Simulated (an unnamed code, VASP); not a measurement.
**C in VASP and in the unnamed code**

```
C
1.0
     2.45591    0.00000    0.00000
    -1.22796    2.12688    0.00000
     0.00000    0.00000    7.01063
C
4
Direct
  0.00000 0.00000 0.25000
  0.00000 0.00000 0.75000
  0.33333 0.66667 0.25000
  0.66667 0.33333 0.75000
```

Alike in both runs: task single point; functional r2SCAN; k mesh 16 × 16 × 5; occupations fermi-dirac, width 0.05 eV; no spin polarisation.

|  | VASP | unnamed code |
| --- | --- | --- |
| version | VASP 6.6.1 | unnamed code |
| potentials or method | VASP PAW PBE potentials, release 64 (C) | plane waves (500 eV) with PAW, scalar-relativistic |
| plane-wave cutoff (eV) | 520 | 500 |
| valence electrons in the cell | 16 | 16 |

The unnamed code gave:

- pressure (GPa): 0.0
- traceless stress, the component that is largest in VASP (GPa): 0.18

Problem. What did VASP give for the same quantities?

Solution. Pressure (GPa): 0.7; traceless stress, the component that is largest in VASP (GPa): -0.57.

VASP's potentials were made for PBE, not for r2SCAN.

How long it took:

- unnamed code: 2.4 s of wall time on 2 threads of an Intel Xeon Platinum 8375C (Ice Lake), started by `dft run input.yaml --threads 2 --pin off --max-ram 5120MiB --backend cpu --events-out ev --progress --plain --runs-dir out`.

Each run was timed once on a host shared with other jobs, which can slow it. A time includes anything else that the run computed. The unnamed code was a development build.
